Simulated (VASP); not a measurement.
# Te2Mo in VASP: notebook

Runs on Te2Mo. Level: PBE+D3(BJ). Tasks: single point.

Everything below comes from runs of VASP 6.6.1. Logs are shortened: lines on timing, memory, paths and dates and some standing lists are left out, and cuts for length are marked.

### Step 1. The cell of the first run

The cell holds a slab with vacuum, 3 atoms: a = 3.505 Å, b = 3.505 Å, c = 32.000 Å, α = 90.00°, β = 90.00°, γ = 120.00°.

### Step 2. Single point, PBE+D3(BJ)

File INCAR:

```
  PREC = Accurate
  ENCUT = 400
  EDIFF = 1E-6
  ISMEAR = 0
  SIGMA = 0.02
  LREAL = F
  LASPH = T
  NELM = 120
  ALGO = Normal
  ISIF = 2
  LWAVE = F
  LCHARG = F
  LDIPOL = T
  IDIPOL = 3
  DIPOL = 0.5 0.5 0.500
  GGA = PE
  IVDW = 12
  NBANDS = 20
  GGA_COMPAT = F
  NELMDL = -8
```

File KPOINTS:

```
regular mesh
0
Gamma
  9 9 1
```

File POSCAR:

```
Te2Mo
1.0
    3.5045967039      0.0000000000      0.0000000000
   -1.7522983519      3.0350697756      0.0000000000
    0.0000000000      0.0000000000     32.0000000000
Mo Te
1 2
Direct
    0.0000000000      0.0000000000      0.5000000000
    0.3333333333      0.6666666667      0.5567689893
    0.3333333333      0.6666666667      0.4432310107
```

Potentials or basis: VASP PAW PBE potentials, release 64 (Mo_sv, Te).

Started as:

```sh
$ cat potpaw_PBE.64/Mo_sv/POTCAR potpaw_PBE.64/Te/POTCAR > POTCAR
$ mpirun -np 1 vasp_std > vasp.out
```

OUTCAR:

```text
PREC = Accurate
   ENCUT = 400
   EDIFF = 1E-6
   ISMEAR = 0
   LREAL = F
   LASPH = T
   NELM = 120
   ISIF = 2
   GGA = PE
   IVDW = 12
   NELMDL = -8
 IVDW          = 12

 ion  position               nearest neighbor table
   1  0.000  0.000  0.500-   2 2.72   3 2.72   2 2.72   3 2.72   2 2.72   3 2.72
   2  0.333  0.667  0.557-   1 2.72   1 2.72   1 2.72   3 3.63
   3  0.333  0.667  0.443-   1 2.72   1 2.72   1 2.72   2 3.63

  LATTYP: Found a hexagonal cell.
 ALAT       =     3.5045967039
 C/A-ratio  =     9.1308651761

  Lattice vectors:

 A1 = (   3.5045967039,   0.0000000000,   0.0000000000)
 A2 = (  -1.7522983519,   3.0350697756,   0.0000000000)
 A3 = (   0.0000000000,   0.0000000000,  32.0000000000)

Analysis of symmetry for initial positions (statically):
=====================================================================
 Subroutine PRICEL returns:
 Original cell was already a primitive cell.

 Routine SETGRP: Setting up the symmetry group for a
 hexagonal supercell.

 Subroutine GETGRP returns: Found 12 space group operations
 (whereof 12 operations were pure point group operations)
 out of a pool of 24 trial point group operations.

The static configuration has the point symmetry D_3h.

Analysis of symmetry for dynamics (positions and initial velocities):
=====================================================================
 Subroutine PRICEL returns:
 Original cell was already a primitive cell.

 Routine SETGRP: Setting up the symmetry group for a
 hexagonal supercell.

 Subroutine GETGRP returns: Found 12 space group operations
 (whereof 12 operations were pure point group operations)
 out of a pool of 24 trial point group operations.

The dynamic configuration has the point symmetry D_3h.

 Subroutine INISYM returns: Found 12 space group operations
 (whereof 12 operations are pure point group operations),
 and found     1 'primitive' translations

----------------------------------------------------------------------------------------

                                     Primitive cell

  volume of cell :     340.3743

  direct lattice vectors                    reciprocal lattice vectors
     3.504596704  0.000000000  0.000000000     0.285339537  0.164740858  0.000000000
    -1.752298352  3.035069776  0.000000000     0.000000000  0.329481717  0.000000000
     0.000000000  0.000000000 32.000000000     0.000000000  0.000000000  0.031250000

  length of vectors
     3.504596704  3.504596704 32.000000000     0.329481717  0.329481717  0.031250000

[... 75 lines left out ...]
   ISIF   =      2    stress and relaxation
   ISYM   =      2    0-nonsym 1-usesym 2-fastsym
   POTIM  = 0.5000    time-step for ionic-motion
   TEBEG  =    0.0;   TEEND  =   0.0 temperature during run
   PSTRESS=    0.0 pullay stress
   NELECT =      26.0000    total number of electrons
   NUPDOWN=      -1.0000    fix difference up-down
   EMIN   =  10.00;   EMAX   =-10.00  energy-range for DOS
   EFERMI =   0.00;   METHOD = LEGACY
   ISMEAR =     0;   SIGMA  =   0.02  broadening in eV -4-tet -1-fermi 0-gaus
   EFERMI_NEDOS =   21; number of points for ismear=-14 and -15
   IALGO  =     38    algorithm
   IMIX   =      4    mixing-type and parameters
     AMIX     =   0.40;   BMIX     =  1.00
     AMIX_MAG =   1.60;   BMIX_MAG =  1.00
  volume/ion in A,a.u.               =     113.46       765.65
  Fermi-wavevector in a.u.,A,eV,Ry     =   0.694620  1.312641  6.564762  0.482496
  Thomas-Fermi vector in A             =   1.777164
   LORBIT       =      0    0 simple, 1 ext, 2 COOP (PROOUT), +10 PAW based schemes
   GGA     = PE    functional components
   LHFCALC =     F    Hartree Fock is set to
   AEXX    =    0.0000 exact exchange contribution
   IVDW    =    12    specifies the selected vdW correction
   LEPSILON=     F    determine dielectric tensor
   LRPA    =     F    only Hartree local field effects (RPA)
 non-spin polarized calculation
 Gauss-broadening in eV      SIGMA  =   0.02
  energy-cutoff  :      400.00
  volume of cell :      340.37
 maximum number of plane-waves:      6209
 NGX is ok and might be reduce to    24
   NGX = 11   NGY = 11   NGZ =105

 dipolmoment           0.000000      0.000000      0.000000 electrons x Angstroem

 number of electron      26.0000011 magnetization

 dipolmoment           0.000000      0.000000     -0.000000 electrons x Angstroem

 Free energy of the ion-electron system (eV)
  ---------------------------------------------------
  ext. energy  EPLUGINS =         0.00000000
  ---------------------------------------------------
  free energy    TOTEN  =       -18.00701839 eV

  energy without entropy =      -18.00701839  energy(sigma->0) =      -18.00701839

 E-fermi :  -1.9067     XC(G=0):  -2.6711

 val. band max:       -2.0115180110   @ k =   0.3333   0.3333   0.0000
 cond. band min:      -0.8246663127   @ k =   0.3333   0.3333   0.0000
 fundamental gap:      1.1868516983
 Fermi energy:        -1.9066940837

 k-point     1 :       0.0000    0.0000    0.0000
  band No.  band energies     occupation
      1     -62.6616      2.00000
      2     -36.8406      2.00000
      3     -36.6977      2.00000
      4     -36.6977      2.00000
      5     -14.7129      2.00000
      6     -13.7822      2.00000
[... 265 lines left out ...]
     19       3.1238      0.00000
     20       5.2842      0.00000

------------------------ aborting loop because EDIFF is reached ----------------------------------------

 vacuum level on the upper side and lower side of the slab       (xc-potential included)        -0.009        -0.009

 Edisp (eV)   -1.20153

 E8    (eV) :    -0.5849

  FORCE on cell =-STRESS in cart. coord.  units (eV):
  Direction    XX          YY          ZZ          XY          YZ          ZX
  --------------------------------------------------------------------------------------
  -------------------------------------------------------------------------------------
  Total      -0.10769    -0.10769    -0.05507    -0.00000     0.00000    -0.00000
  in kB      -0.50692    -0.50692    -0.25922    -0.00000     0.00000    -0.00000
  external pressure =       -0.42 kB  Pullay stress =        0.00 kB

 VOLUME and BASIS-vectors are now :
 -----------------------------------------------------------------------------
  energy-cutoff  :      400.00
  volume of cell :      340.37
      direct lattice vectors                 reciprocal lattice vectors
     3.504596704  0.000000000  0.000000000     0.285339537  0.164740858  0.000000000
    -1.752298352  3.035069776  0.000000000     0.000000000  0.329481717  0.000000000
     0.000000000  0.000000000 32.000000000     0.000000000  0.000000000  0.031250000

 POSITION                                       TOTAL-FORCE (eV/Angst)
 -----------------------------------------------------------------------------------
      0.00000      0.00000     16.00000        -0.000000      0.000000      0.000000
     -0.00000      2.02338     17.81661         0.000000      0.000000      0.015893
     -0.00000      2.02338     14.18339         0.000000      0.000000     -0.015893
 -----------------------------------------------------------------------------------
    total drift:                                0.000000     -0.000000     -0.000000

  FREE ENERGIE OF THE ION-ELECTRON SYSTEM (eV)
  ---------------------------------------------------
  free  energy   TOTEN  =       -19.2085447148 eV

  energy  without entropy=      -19.2085447148  energy(sigma->0) =      -19.20854471

 vacuum level on the upper side and lower side of the slab         2.819         2.819
```

OSZICAR:

```text
N       E                     dE             d eps       ncg     rms          rms(c)
DAV:   1     0.119458446038E+03    0.11946E+03   -0.10738E+04   672   0.756E+02
DAV:   2    -0.842162917831E+01   -0.12788E+03   -0.12482E+03   680   0.170E+02
DAV:   3    -0.184669605733E+02   -0.10045E+02   -0.99025E+01   692   0.423E+01
[... 17 lines left out ...]
DAV:  21    -0.180069918761E+02   -0.29324E-04   -0.44519E-07   500   0.207E-03    0.158E-03
DAV:  22    -0.180070098100E+02   -0.17934E-04   -0.41853E-07   480   0.147E-03    0.996E-04
DAV:  23    -0.180070156215E+02   -0.58115E-05   -0.82340E-08   416   0.889E-04    0.260E-04
DAV:  24    -0.180070178139E+02   -0.21924E-05   -0.30683E-08   360   0.494E-04    0.205E-04
DAV:  25    -0.180070183886E+02   -0.57473E-06   -0.46439E-09   324   0.242E-04
   1 F= -.19208545E+02 E0= -.19208545E+02  d E =-.327243E-15
```

stdout:

```text
POSCAR found type information on POSCAR MoTe
 POSCAR found :  2 types and       3 ions
 scaLAPACK will be used
 LDA part: xc-table for (Slater+PW92), standard interpolation
 POSCAR, INCAR and KPOINTS ok, starting setup
 FFT: planning ... GRIDC
 FFT: planning ... GRID_SOFT
 FFT: planning ... GRID
 WAVECAR not read
 entering main loop
```

Wall time 2.3 min (1 thread of AMD EPYC 9R45 (Zen 5), shared host); peak memory 0.31 GiB.

What came out:

```
Free energy                : -19.2085 eV
Largest force              : 0.016 eV/Å
Band gap on the k mesh     : 1.19 eV, direct
Dispersion energy per atom : -0.401 eV
```

Forces in eV/Å, atoms in the order of the input:
```
Mo   0.000  0.000  0.000
Te   0.000  0.000  0.016
Te   0.000  0.000 -0.016
```

Levels at points of the mesh, in eV from the valence-band top:
```
           k point  band 10  band 11  band 12  band 13  band 14  band 15  band 16  band 17
(0.00, 0.00, 0.00)    -1.60    -0.82    -0.82    -0.57     3.20     3.20     3.48     3.48
```

Caveat: spin-orbit coupling is left out, which moves the levels of the heavy elements.

### Step 3. Single point, PBE+D3(BJ)

File INCAR:

```
SYSTEM = Te2Mo
PREC = Accurate
ENCUT = 400
EDIFF = 1E-6
ISMEAR = 0
SIGMA = 0.02
LREAL = .FALSE.
LASPH = .TRUE.
NELM = 120
ALGO = Normal
ISIF = 2
LWAVE = .FALSE.
LCHARG = .FALSE.
LDIPOL = .TRUE.
IDIPOL = 3
DIPOL = 0.5 0.5 0.500
GGA = PE
IVDW = 12
NBANDS = 20
GGA_COMPAT = .FALSE.
NELMDL = -8
```

File KPOINTS:

```
regular mesh
0
G
  9 9 1
  0 0 0
```

POSCAR is that of step 2.

Potentials or basis: VASP PAW PBE potentials, release 64 (Mo_sv, Te).

Started as:

```sh
$ cat potpaw_PBE.64/Mo_sv/POTCAR potpaw_PBE.64/Te/POTCAR > POTCAR
$ mpirun -np 1 vasp_std > vasp.out
```

OUTCAR:

```text
SYSTEM = Te2Mo
   PREC = Accurate
   ENCUT = 400
   EDIFF = 1E-6
   ISMEAR = 0
   LREAL = .FALSE.
   LASPH = .TRUE.
   NELM = 120
   ISIF = 2
   GGA = PE
   IVDW = 12
   NELMDL = -8
 IVDW          = 12

 ion  position               nearest neighbor table
   1  0.000  0.000  0.500-   2 2.72   3 2.72   2 2.72   3 2.72   2 2.72   3 2.72
   2  0.333  0.667  0.557-   1 2.72   1 2.72   1 2.72   3 3.63
   3  0.333  0.667  0.443-   1 2.72   1 2.72   1 2.72   2 3.63

  LATTYP: Found a hexagonal cell.
 ALAT       =     3.5045967039
 C/A-ratio  =     9.1308651761
[... 467 lines left out ...]
  Direction    XX          YY          ZZ          XY          YZ          ZX
  --------------------------------------------------------------------------------------
  -------------------------------------------------------------------------------------
  Total      -0.10769    -0.10769    -0.05507    -0.00000     0.00000    -0.00000
  in kB      -0.50692    -0.50692    -0.25922    -0.00000     0.00000    -0.00000
  external pressure =       -0.42 kB  Pullay stress =        0.00 kB

 VOLUME and BASIS-vectors are now :
 -----------------------------------------------------------------------------
  energy-cutoff  :      400.00
  volume of cell :      340.37
      direct lattice vectors                 reciprocal lattice vectors
     3.504596704  0.000000000  0.000000000     0.285339537  0.164740858  0.000000000
    -1.752298352  3.035069776  0.000000000     0.000000000  0.329481717  0.000000000
     0.000000000  0.000000000 32.000000000     0.000000000  0.000000000  0.031250000

 POSITION                                       TOTAL-FORCE (eV/Angst)
 -----------------------------------------------------------------------------------
      0.00000      0.00000     16.00000        -0.000000      0.000000      0.000000
     -0.00000      2.02338     17.81661         0.000000      0.000000      0.015893
     -0.00000      2.02338     14.18339         0.000000      0.000000     -0.015893
 -----------------------------------------------------------------------------------
    total drift:                                0.000000     -0.000000     -0.000000

  FREE ENERGIE OF THE ION-ELECTRON SYSTEM (eV)
  ---------------------------------------------------
  free  energy   TOTEN  =       -19.2085447148 eV

  energy  without entropy=      -19.2085447148  energy(sigma->0) =      -19.20854471

 vacuum level on the upper side and lower side of the slab         2.819         2.819
```

OSZICAR:

```text
N       E                     dE             d eps       ncg     rms          rms(c)
DAV:   1     0.119458446038E+03    0.11946E+03   -0.10738E+04   672   0.756E+02
DAV:   2    -0.842162917831E+01   -0.12788E+03   -0.12482E+03   680   0.170E+02
DAV:   3    -0.184669605733E+02   -0.10045E+02   -0.99025E+01   692   0.423E+01
[... 17 lines left out ...]
DAV:  21    -0.180069918761E+02   -0.29324E-04   -0.44519E-07   500   0.207E-03    0.158E-03
DAV:  22    -0.180070098100E+02   -0.17934E-04   -0.41853E-07   480   0.147E-03    0.996E-04
DAV:  23    -0.180070156215E+02   -0.58115E-05   -0.82340E-08   416   0.889E-04    0.260E-04
DAV:  24    -0.180070178139E+02   -0.21924E-05   -0.30683E-08   360   0.494E-04    0.205E-04
DAV:  25    -0.180070183886E+02   -0.57473E-06   -0.46439E-09   324   0.242E-04
   1 F= -.19208545E+02 E0= -.19208545E+02  d E =-.327243E-15
```

stdout:

```text
POSCAR found type information on POSCAR MoTe
 POSCAR found :  2 types and       3 ions
 scaLAPACK will be used
 LDA part: xc-table for (Slater+PW92), standard interpolation
 POSCAR, INCAR and KPOINTS ok, starting setup
 FFT: planning ... GRIDC
 FFT: planning ... GRID_SOFT
 FFT: planning ... GRID
 WAVECAR not read
 entering main loop
```

Run time: 1.9 min. Hardware: 1 thread of AMD EPYC 9R45 (Zen 5), shared host; peak memory 0.3 GiB.

What came out:

```
Free energy                : -19.2085 eV
Largest force              : 0.016 eV/Å
Band gap on the k mesh     : 1.19 eV, direct
Dispersion energy per atom : -0.401 eV
```

Forces on the atoms (eV/Å):
```
Mo   0.000  0.000  0.000
Te   0.000  0.000  0.016
Te   0.000  0.000 -0.016
```

Caveat: spin-orbit coupling is left out, which moves the levels of the heavy elements.

### Step 4. Single point, PBE+D3(BJ)

This run uses another cell than the first one, of 131.70 Å³/atom, 1.161 times its volume.

File INCAR:

```
PREC     = Accurate       # precision mode
ENCUT    = 400            # plane-wave cutoff, eV
EDIFF    = 1E-6           # SCF threshold, eV
ISMEAR   = 0              # smearing method
SIGMA    = 0.02           # smearing width, eV
LREAL    = False          # projectors in reciprocal space
LASPH    = True           # aspherical terms in the spheres
NELM     = 120            # most SCF steps
ALGO     = Normal         # electronic algorithm
ISIF     = 2              # what is computed and relaxed
LWAVE    = False          # write WAVECAR
LCHARG   = False          # write CHGCAR
LDIPOL   = True         
IDIPOL   = 3            
DIPOL    = 0.5 0.5 0.500
GGA      = PE             # functional
IVDW     = 12             # dispersion correction
NBANDS   = 20             # bands
GGA_COMPAT= False        
NELMDL   = -8
```

File KPOINTS:

```
Automatic mesh
0
Gamma
  9 9 1
```

File POSCAR:

```
Te2Mo
1.0
    3.7758142400      0.0000000000      0.0000000000
   -1.8879071200      3.2699510518      0.0000000000
    0.0000000000      0.0000000000     32.0000000000
Mo Te
1 2
Direct
    0.0000000000      0.0000000000      0.5000000000
    0.3333333333      0.6666666667      0.5553877608
    0.3333333333      0.6666666667      0.4446122392
```

Potentials or basis: VASP PAW PBE potentials, release 64 (Mo_sv, Te).

Started as:

```sh
$ cat potpaw_PBE.64/Mo_sv/POTCAR potpaw_PBE.64/Te/POTCAR > POTCAR
$ mpirun -np 1 vasp_std > vasp.out
```

OUTCAR:

```text
PREC = Accurate
   ENCUT = 400
   EDIFF = 1E-6
   ISMEAR = 0
   LREAL = False
   LASPH = True
   NELM = 120
   ISIF = 2
   GGA = PE
   IVDW = 12
   NELMDL = -8
 IVDW          = 12

 ion  position               nearest neighbor table
   1  0.000  0.000  0.500-   2 2.81   3 2.81   2 2.81   3 2.81   2 2.81   3 2.81
   2  0.333  0.667  0.555-   1 2.81   1 2.81   1 2.81   3 3.54
   3  0.333  0.667  0.445-   1 2.81   1 2.81   1 2.81   2 3.54

  LATTYP: Found a hexagonal cell.
 ALAT       =     3.7758142400
 C/A-ratio  =     8.4749931978

  Lattice vectors:

 A1 = (   3.7758142400,   0.0000000000,   0.0000000000)
[... 464 lines left out ...]
  --------------------------------------------------------------------------------------
  -------------------------------------------------------------------------------------
  Total      -5.31579    -5.31579    -2.00954     0.00000    -0.00000     0.00000
  in kB     -21.55640   -21.55640    -8.14903     0.00000    -0.00000     0.00000
  external pressure =      -17.09 kB  Pullay stress =        0.00 kB

 VOLUME and BASIS-vectors are now :
 -----------------------------------------------------------------------------
  energy-cutoff  :      400.00
  volume of cell :      395.10
      direct lattice vectors                 reciprocal lattice vectors
     3.775814240  0.000000000  0.000000000     0.264843537  0.152907488  0.000000000
    -1.887907120  3.269951052  0.000000000     0.000000000  0.305814975  0.000000000
     0.000000000  0.000000000 32.000000000     0.000000000  0.000000000  0.031250000

 POSITION                                       TOTAL-FORCE (eV/Angst)
 -----------------------------------------------------------------------------------
      0.00000      0.00000     16.00000        -0.000000      0.000000      0.000000
     -0.00000      2.17997     17.77241         0.000000      0.000000     -0.536204
     -0.00000      2.17997     14.22759         0.000000     -0.000000      0.536204
 -----------------------------------------------------------------------------------
    total drift:                                0.000000     -0.000000     -0.000000

  FREE ENERGIE OF THE ION-ELECTRON SYSTEM (eV)
  ---------------------------------------------------
  free  energy   TOTEN  =       -18.9588442702 eV

  energy  without entropy=      -18.9588442702  energy(sigma->0) =      -18.95884427

 vacuum level on the upper side and lower side of the slab         2.461         2.461
```

OSZICAR:

```text
N       E                     dE             d eps       ncg     rms          rms(c)
DAV:   1     0.112059862035E+03    0.11206E+03   -0.10702E+04   672   0.753E+02
DAV:   2    -0.697983808721E+01   -0.11904E+03   -0.11654E+03   668   0.159E+02
DAV:   3    -0.182960047498E+02   -0.11316E+02   -0.11218E+02   696   0.416E+01
[... 17 lines left out ...]
DAV:  21    -0.177643021391E+02   -0.27018E-04   -0.67211E-07   508   0.276E-03    0.149E-03
DAV:  22    -0.177643168125E+02   -0.14673E-04   -0.38052E-07   424   0.197E-03    0.431E-04
DAV:  23    -0.177643198078E+02   -0.29953E-05   -0.34766E-08   392   0.563E-04    0.184E-04
DAV:  24    -0.177643211740E+02   -0.13662E-05   -0.17425E-08   324   0.354E-04    0.152E-04
DAV:  25    -0.177643216189E+02   -0.44488E-06   -0.44843E-09   348   0.201E-04
   1 F= -.18958844E+02 E0= -.18958844E+02  d E =-.411171E-98
```

Run time: 2.5 min. Hardware: 1 thread of AMD EPYC 9R45 (Zen 5), shared host; peak memory 0.38 GiB.

What came out:

| Property | Result |
| --- | --- |
| Free energy | -18.9588 eV |
| Largest force | 0.536 eV/Å |
| Band gap on the k mesh | 0.68 eV, indirect (least direct gap 0.72 eV) |
| Dispersion energy per atom | -0.398 eV |

Forces in eV/Å, atoms in the order of the input:
```
Mo   0.000  0.000  0.000
Te   0.000  0.000 -0.536
Te   0.000  0.000  0.536
```

Levels at points of the mesh, in eV from the valence-band top:
```tsv
k point	band 10	band 11	band 12	band 13	band 14	band 15	band 16	band 17
(0.00, 0.00, 0.00)	-1.07	-1.02	-1.02	0.00	2.50	2.50	2.76	2.76
```

Caveat: spin-orbit coupling is left out, which moves the levels of the heavy elements.
